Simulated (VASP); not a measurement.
# Al2Ru (P1) in VASP: further runs

Al2Ru is run at these levels: PBEsol; tasks: single point.

Program: VASP 6.6.1. These are calculated values, not measurements. Logs are shortened: lines on timing, memory, paths and dates and some standing lists are left out, and cuts for length are marked.

## 1. The cell of the first run

The typed cell holds 6 atoms: a = 5.864 Å, b = 4.928 Å, c = 4.626 Å, α = 74.77°, β = 53.27°, γ = 49.79°.

## 2. Single point, PBEsol

The input, INCAR:

```
SYSTEM = Al2Ru
ALGO = Normal
EDIFF = 1E-6
ENCUT = 520
GGA = PS
ISIF = 2
ISMEAR = 0
LASPH = .True.
LCHARG = .False.
LREAL = .False.
LWAVE = .False.
NBANDS = 29
NELM = 60
PREC = Accurate
SIGMA = 0.01
```

The input, KPOINTS:

```
k-points
0
Gamma
  1 1 1
  0 0 0
```

The input, POSCAR:

```
Al2Ru
1.0
    0.0529171655      3.9973273993      4.2901603360
    2.4116476635      0.0228694021      4.2977297097
    2.3629294666      3.9769337790      0.0468751789
Al Ru
4 2
Direct
    0.0890265550      0.4259200438      0.0860103818
    0.4478321140      0.0624033042      0.3702542786
    0.1895570851      0.8171346838      0.1546400665
    0.7781889778      0.1697987011      0.8929503318
    0.7401826596      0.7465081934      0.7642399612
    0.5098601743      0.4707150283      0.4832243085
```

Potentials or basis: VASP PAW PBE potentials, release 64 (Al, Ru_pv).

Launch:

```
$ cat potpaw_PBE.64/Al/POTCAR potpaw_PBE.64/Ru_pv/POTCAR > POTCAR
$ mpirun -np 1 vasp_gam > vasp.out
```

OUTCAR:

```text
SYSTEM = Al2Ru
   EDIFF = 1E-6
   ENCUT = 520
   GGA = PS
   ISIF = 2
   ISMEAR = 0
   LASPH = .True.
   LREAL = .False.
   NELM = 60
   PREC = Accurate

 ion  position               nearest neighbor table
   1  0.089  0.426  0.086-   6 2.46   3 2.49   2 2.56   2 2.59   6 2.60   3 2.62   5 2.67   5 2.70
                             5 2.71   4 2.90   2 2.92   4 3.03   4 3.35   4 3.35
   2  0.448  0.062  0.370-   4 2.12   6 2.49   5 2.51   1 2.56   1 2.59   6 2.64   5 2.74   5 2.83
                             4 2.86   1 2.92   3 3.09   3 3.12   3 3.17   3 3.23
   3  0.190  0.817  0.155-   5 2.39   1 2.49   4 2.52   6 2.58   5 2.61   1 2.62   4 2.70   6 2.71
                             6 2.79   4 2.89   2 3.09   2 3.12   2 3.17   2 3.23
   4  0.778  0.170  0.893-   2 2.12   6 2.47   5 2.48   3 2.52   5 2.63   3 2.70   6 2.71   2 2.86
                             3 2.89   1 2.90   6 2.91   1 3.03   1 3.35   1 3.35
   5  0.740  0.747  0.764-   3 2.39   4 2.48   2 2.51   3 2.61   4 2.63   1 2.67   1 2.70   1 2.71
                             2 2.74   2 2.83   6 3.06   6 3.11   6 3.15   6 3.28
   6  0.510  0.471  0.483-   1 2.46   4 2.47   2 2.49   3 2.58   1 2.60   2 2.64   3 2.71   4 2.71
                             3 2.79   4 2.91   5 3.06   5 3.11   5 3.15   5 3.28

  Warning from LATTYP: Got some problem with cell dimensions!
  Tried to take original basis but could not verify dimensions!
  LATTYP: Found a triclinic cell.
 ALAT       =     4.9281891319
 B/A-ratio  =     1.1780701604
 C/A-ratio  =     0.9581561039
 COS(alpha) =     0.0164757821
 COS(beta)  =     0.4993826212
 COS(gamma) =     0.6394584752

  Lattice vectors:

 A1 = (   2.4116476635,   0.0228694021,   4.2977297097)
 A2 = (   0.0487181969,  -3.9540643769,   4.2508545308)
 A3 = (   4.7216599646,   0.0024757818,   0.0544445526)

Analysis of symmetry for initial positions (statically):
=====================================================================
 Subroutine PRICEL returns:
 Original cell was already a primitive cell.

 Routine SETGRP: Setting up the symmetry group for a
 triclinic supercell.

 Subroutine GETGRP returns: Found  1 space group operations
 (whereof  1 operations were pure point group operations)
 out of a pool of  2 trial point group operations.

The static configuration has the point symmetry C_1 .

Analysis of symmetry for dynamics (positions and initial velocities):
=====================================================================
 Subroutine PRICEL returns:
 Original cell was already a primitive cell.

 Routine SETGRP: Setting up the symmetry group for a
 triclinic supercell.

 Subroutine GETGRP returns: Found  1 space group operations
 (whereof  1 operations were pure point group operations)
 out of a pool of  2 trial point group operations.

The dynamic configuration has the point symmetry C_1 .

 Subroutine INISYM returns: Found  1 space group operations
 (whereof  1 operations are pure point group operations),
 and found     1 'primitive' translations

----------------------------------------------------------------------------------------

                                     Primitive cell

  volume of cell :      80.1524

  direct lattice vectors                    reciprocal lattice vectors
     0.052917166  3.997327399  4.290160336    -0.213227608  0.125288575  0.118984818
     2.411647664  0.022869402  4.297729710     0.210527674 -0.126444871  0.115217377
     2.362929467  3.976933779  0.046875179     0.213110393  0.126246072 -0.120257528

  length of vectors
     5.864034641  4.928189132  4.626190142     0.274446037  0.271266015  0.275347023

  position of ions in fractional coordinates (direct lattice)
     0.089026555  0.425920044  0.086010382
     0.447832114  0.062403304  0.370254279
     0.189557085  0.817134684  0.154640067
     0.778188978  0.169798701  0.892950332
     0.740182660  0.746508193  0.764239961
     0.509860174  0.470715028  0.483224308

  ion indices of the primitive-cell ions
   primitive index   ion index
                 1           1
                 2           2
                 3           3
                 4           4
                 5           5
                 6           6

----------------------------------------------------------------------------------------

 KPOINTS: k-points

Automatic generation of k-mesh.
 Grid dimensions read from file:
 generate k-points for:    1    1    1

 Generating k-lattice:

  Cartesian coordinates                     Fractional coordinates (reciprocal lattice)
    -0.213227608  0.125288575  0.118984818     1.000000000  0.000000000  0.000000000
     0.210527674 -0.126444871  0.115217377     0.000000000  1.000000000 -0.000000000
     0.213110393  0.126246072 -0.120257528    -0.000000000  0.000000000  1.000000000

  Length of vectors
     0.274446037  0.271266015  0.275347023

  Shift w.r.t. Gamma in fractional coordinates (k-lattice)
     0.000000000  0.000000000  0.000000000

 Subroutine IBZKPT returns following result:
 ===========================================

 Found      1 irreducible k-points:

 Following reciprocal coordinates:
            Coordinates               Weight
  0.000000  0.000000  0.000000      1.000000
   k-points           NKPTS =      1   k-points in BZ     NKDIM =      1   number of bands    NBANDS=     29
   number of dos      NEDOS =    301   number of ions     NIONS =      6
   total plane-waves  NPLWV =  69120
   dimension x,y,z NGX =    48 NGY =   40 NGZ =   36
   dimension x,y,z NGXF=    96 NGYF=   80 NGZF=   72
   ions per type =               4   2
   NGX,Y,Z   is equivalent  to a cutoff of  13.61, 13.49, 12.94 a.u.
   NGXF,Y,Z  is equivalent  to a cutoff of  27.22, 26.99, 25.87 a.u.
 SYSTEM =  Al2Ru
   PREC   = accura    normal or accurate (medium, high low for compatibility)
   ISTART =      0    job   : 0-new  1-cont  2-samecut
   ICHARG =      2    charge: 1-file 2-atom 10-const
   ISPIN  =      1    spin polarized calculation?
   LNONCOLLINEAR =      F non collinear calculations
   LSORBIT =      F    spin-orbit coupling
   LASPH  =      T    aspherical Exc in radial PAW
   ENCUT  =  520.0 eV  38.22 Ry    6.18 a.u.  10.90  9.16  8.60*2*pi/ulx,y,z
   NELM   =     60;   NELMIN=  2; NELMDL= -5     # of ELM steps
   EDIFF  = 0.1E-05   stopping-criterion for ELM
   LREAL  =      F    real-space projection
   EDIFFG = 0.1E-04   stopping-criterion for IOM
   NSW    =      0    number of steps for IOM
   IBRION =     -1    ionic relax: 0-MD 1-quasi-New 2-CG
   NFREE  =      0    steps in history (QN), initial steepest desc. (CG)
   ISIF   =      2    stress and relaxation
   ISYM   =      2    0-nonsym 1-usesym 2-fastsym
   POTIM  = 0.5000    time-step for ionic-motion
   TEBEG  =    0.0;   TEEND  =   0.0 temperature during run
   PSTRESS=    0.0 pullay stress
   NELECT =      40.0000    total number of electrons
   NUPDOWN=      -1.0000    fix difference up-down
   EMIN   =  10.00;   EMAX   =-10.00  energy-range for DOS
   EFERMI =   0.00;   METHOD = LEGACY
   ISMEAR =     0;   SIGMA  =   0.01  broadening in eV -4-tet -1-fermi 0-gaus
   EFERMI_NEDOS =   21; number of points for ismear=-14 and -15
   IALGO  =     38    algorithm
   IMIX   =      4    mixing-type and parameters
     AMIX     =   0.40;   BMIX     =  1.00
     AMIX_MAG =   1.60;   BMIX_MAG =  1.00
  volume/ion in A,a.u.               =      13.36        90.15
  Fermi-wavevector in a.u.,A,eV,Ry     =   1.298542  2.453888 22.942287  1.686211
  Thomas-Fermi vector in A             =   2.429863
   LORBIT       =      0    0 simple, 1 ext, 2 COOP (PROOUT), +10 PAW based schemes
   GGA     = PS    functional components
   LHFCALC =     F    Hartree Fock is set to
   AEXX    =    0.0000 exact exchange contribution
   IVDW    =     0    specifies the selected vdW correction
   LEPSILON=     F    determine dielectric tensor
   LRPA    =     F    only Hartree local field effects (RPA)
 non-spin polarized calculation
 Gauss-broadening in eV      SIGMA  =   0.01
  energy-cutoff  :      520.00
  volume of cell :       80.15
 maximum number of plane-waves:      1075
 NGX is ok and might be reduce to    42
   NGX = 21   NGY = 19   NGZ = 17

 number of electron      40.0000000 magnetization

 Free energy of the ion-electron system (eV)
  ---------------------------------------------------
  ext. energy  EPLUGINS =         0.00000000
  ---------------------------------------------------
  free energy    TOTEN  =       -32.70022457 eV

  energy without entropy =      -32.70022457  energy(sigma->0) =      -32.70022457

 E-fermi :  11.2530     XC(G=0): -12.1310

 val. band max:       11.1626466520   @ k =   0.0000   0.0000   0.0000
 cond. band min:      12.2711960863   @ k =   0.0000   0.0000   0.0000
 fundamental gap:      1.1085494343
 Fermi energy:        11.2529782326

 k-point     1 :       0.0000    0.0000    0.0000
  band No.  band energies     occupation
      1     -32.8786      2.00000
      2     -32.8403      2.00000
      3     -32.5099      2.00000
      4     -32.4184      2.00000
      5     -32.4090      2.00000
      6     -32.3361      2.00000
[... 21 lines left out ...]
     28      14.8963      0.00000
     29      15.3395      0.00000

------------------------ aborting loop because EDIFF is reached ----------------------------------------

  FORCE on cell =-STRESS in cart. coord.  units (eV):
  Direction    XX          YY          ZZ          XY          YZ          ZX
  --------------------------------------------------------------------------------------
  -------------------------------------------------------------------------------------
  Total        0.3853415     14.2318266      8.3650846     -0.3370307     -2.1479298     -4.5823763
  in kB        7.7026406    284.4817719    167.2107273     -6.7369488    -42.9352398    -91.5976964
  external PRESSURE =     153.1317133 kB  Pullay stress =       0.0000000 kB

 VOLUME and BASIS-vectors are now :
 -----------------------------------------------------------------------------
  energy-cutoff  :      520.00
  volume of cell :       80.15
      direct lattice vectors                 reciprocal lattice vectors
     0.052917166  3.997327399  4.290160336    -0.213227608  0.125288575  0.118984818
     2.411647664  0.022869402  4.297729710     0.210527674 -0.126444871  0.115217377
     2.362929467  3.976933779  0.046875179     0.213110393  0.126246072 -0.120257528

 POSITION                                       TOTAL-FORCE (eV/Angst)
 -----------------------------------------------------------------------------------
      1.23512      0.70767      2.21646        -0.902272     -0.197412     -1.615709
      1.04908      3.26404      2.20682         3.587282      1.462966     -5.213261
      2.34608      1.39140      4.33230         1.630040     -0.573202      0.134936
      2.56065      6.66576      4.11016        -4.049044     -1.229108      5.027679
      3.64533      6.01516      6.41962        -2.258389     -0.527429      0.180791
      2.30400      3.97059      4.23304         1.992383      1.064186      1.485564
 -----------------------------------------------------------------------------------
    total drift:                               -0.000145      0.000074      0.000018

  FREE ENERGIE OF THE ION-ELECTRON SYSTEM (eV)
  ---------------------------------------------------
  free  energy   TOTEN  =       -32.7002245663 eV

  energy  without entropy=      -32.7002245663  energy(sigma->0) =      -32.70022457
```

Wall time 6 s (1 thread of AMD EPYC 9R45 (Zen 5), shared host); peak memory 0.19 GiB.

What came out:

```
Free energy            : -32.7002 eV
Pressure               : 15.3 GPa
Largest force          : 6.571 eV/Å
Band gap on the k mesh : 1.11 eV
```

Forces in eV/Å, atoms in the order of the input:
```
Al  -0.902 -0.197 -1.616
Al   3.587  1.463 -5.213
Al   1.630 -0.573  0.135
Al  -4.049 -1.229  5.028
Ru  -2.258 -0.527  0.181
Ru   1.992  1.064  1.486
```

Caveat: the k points lie up to 1.73 Å⁻¹ apart; the PAW data sets were made with another functional, which shifts forces and pressure a little.

## 3. Single point, PBEsol

The input, INCAR:

```
PREC = Accurate
ENCUT = 520
EDIFF = 1E-6
ISMEAR = 0
SIGMA = 0.01
LREAL = F
LASPH = T
NELM = 100
ALGO = Normal
ISIF = 2
LWAVE = F
LCHARG = F
GGA = PS
NBANDS = 29
```

The input, KPOINTS:

```
Automatic mesh
0
Gamma
  2 2 2
```

POSCAR is that of step 2.

Potentials or basis: VASP PAW PBE potentials, release 64 (Al, Ru_pv).

Launch:

```
$ cat potpaw_PBE.64/Al/POTCAR potpaw_PBE.64/Ru_pv/POTCAR > POTCAR
$ mpirun -np 1 vasp_std > vasp.out
```

Wall time 18 s (1 thread of AMD EPYC 9R45 (Zen 5), shared host); peak memory 0.2 GiB.

Results (log left out):

| Quantity | Value |
| --- | --- |
| Free energy | -39.1569 eV |
| Pressure | 11.7 GPa |
| Largest force | 6.358 eV/Å |
| Band gap on the k mesh | 0.07 eV, indirect (least direct gap 0.89 eV) |

Forces in eV/Å, atoms in the order of the input:
```
Al  -0.781 -0.910 -1.474
Al   3.135  2.194 -5.077
Al   1.720 -0.231  0.052
Al  -3.584 -1.522  5.006
Ru  -1.267 -0.435  0.551
Ru   0.778  0.903  0.941
```

Stress tensor (GPa, compression positive):
```
 4.59 -0.77 -8.10
-0.77  7.60 -4.62
-8.10 -4.62 22.99
```

Levels at points of the mesh, in eV from the valence-band top:
| k point | band 16 | band 17 | band 18 | band 19 | band 20 | band 21 | band 22 | band 23 | band 24 | band 25 |
| --- | --- | --- | --- | --- | --- | --- | --- | --- | --- | --- |
| (0.00, 0.00, 0.00) | -2.67 | -2.11 | -1.41 | -1.05 | 0.00 | 1.65 | 2.08 | 2.25 | 2.54 | 2.99 |
| (0.50, 0.00, 0.00) | -2.57 | -2.28 | -2.09 | -1.17 | -0.83 | 0.36 | 0.71 | 1.92 | 3.08 | 4.60 |
| (0.00, 0.50, 0.00) | -2.55 | -2.33 | -2.15 | -0.89 | -0.81 | 0.39 | 0.89 | 2.07 | 3.38 | 4.34 |
| (0.50, 0.50, 0.00) | -2.22 | -1.83 | -1.54 | -1.43 | -1.24 | 1.69 | 2.27 | 2.41 | 2.91 | 3.57 |
| (0.00, 0.00, 0.50) | -2.96 | -2.06 | -1.97 | -1.24 | -0.82 | 0.07 | 1.01 | 1.75 | 3.36 | 4.66 |
| (0.50, 0.00, 0.50) | -2.82 | -2.28 | -2.09 | -1.51 | -1.24 | 1.66 | 1.98 | 2.64 | 2.89 | 3.08 |
| (0.00, 0.50, 0.50) | -2.65 | -2.60 | -2.43 | -1.43 | -1.13 | 0.29 | 0.41 | 4.46 | 4.69 | 4.90 |
| (0.50, 0.50, 0.50) | -2.59 | -2.39 | -2.00 | -1.53 | -0.77 | 0.47 | 0.89 | 1.63 | 3.14 | 4.19 |

Caveat: the k points lie up to 0.87 Å⁻¹ apart; the PAW data sets were made with another functional, which shifts forces and pressure a little. A k mesh can miss the band edges.

## 4. Single point, PBEsol

The input, INCAR:

```
SYSTEM = Al2Ru
PREC = Accurate
ENCUT = 520
EDIFF = 1E-6
ISMEAR = 0
SIGMA = 0.01
LREAL = .False.
LASPH = .True.
NELM = 80
ALGO = Normal
ISIF = 2
LWAVE = .False.
LCHARG = .True.
GGA = PS
LELF = .True.
LVHAR = .True.
NBANDS = 29
```

The input, KPOINTS:

```
regular mesh
0
Gamma
  4 4 4
  0 0 0
```

POSCAR is that of step 3.

Launch:

```
$ cat potpaw_PBE.64/Al/POTCAR potpaw_PBE.64/Ru_pv/POTCAR > POTCAR
$ mpirun -np 1 vasp_std > vasp.out
```

It took 67 s on 1 thread of AMD EPYC 9R45 (Zen 5), shared host; peak memory 0.24 GiB.

Results (log left out):

| Quantity | Value |
| --- | --- |
| Free energy | -39.2805 eV |
| Pressure | 11.0 GPa |
| Largest force | 6.312 eV/Å |
| Band gap on the k mesh | 0.09 eV, indirect (least direct gap 0.90 eV) |

Forces in eV/Å, atoms in the order of the input:
```
Al  -0.739 -0.911 -1.467
Al   3.062  2.186 -5.068
Al   1.690 -0.288  0.009
Al  -3.513 -1.472  5.017
Ru  -1.199 -0.371  0.531
Ru   0.699  0.856  0.977
```

Stress tensor (GPa, compression positive):
```
 5.03 -0.84 -7.91
-0.84  6.44 -4.07
-7.91 -4.07 21.48
```

Levels at points of the mesh, in eV from the valence-band top:
```
           k point  band 17  band 18  band 19  band 20  band 21  band 22  band 23  band 24
(0.00, 0.00, 0.00)    -2.11    -1.40    -1.06     0.00     1.69     2.09     2.26     2.56
(0.50, 0.00, 0.00)    -2.26    -2.07    -1.14    -0.82     0.37     0.72     1.94     3.09
(0.00, 0.50, 0.00)    -2.28    -2.13    -0.87    -0.80     0.40     0.91     2.09     3.39
(0.50, 0.50, 0.00)    -1.81    -1.52    -1.40    -1.23     1.72     2.30     2.42     2.91
(0.00, 0.00, 0.50)    -2.05    -1.93    -1.21    -0.82     0.09     1.03     1.77     3.37
(0.50, 0.00, 0.50)    -2.27    -2.09    -1.48    -1.21     1.66     1.99     2.66     2.92
(0.00, 0.50, 0.50)    -2.58    -2.43    -1.42    -1.11     0.32     0.44     4.46     4.69
(0.50, 0.50, 0.50)    -2.35    -1.99    -1.49    -0.76     0.50     0.89     1.65     3.14
```

Caveat: the k points lie up to 0.43 Å⁻¹ apart; the PAW data sets were made with another functional, which shifts forces and pressure a little. A k mesh can miss the band edges.

## 5. Overview

| k mesh | gap on the mesh (eV) | pressure (GPa) | largest force (eV/Å) |
| --- | --- | --- | --- |
| 1 × 1 × 1 | 1.11 | 15.3 | 6.57 |
| 2 × 2 × 2 | 0.07 | 11.7 | 6.36 |
| 4 × 4 × 4 | 0.09 | 11.0 | 6.31 |

Alike in all rows: task single point; level PBEsol; potentials or basis VASP PAW PBE potentials, release 64 (Al, Ru_pv); no spin polarisation; cell as given; cutoff (eV) 520; smearing gaussian 0.01 eV.

Caveats: all runs use coarse meshes; the PAW data sets were made with another functional, which shifts forces and pressure a little.

Absolute energies hang on the potentials; compare differences alone.
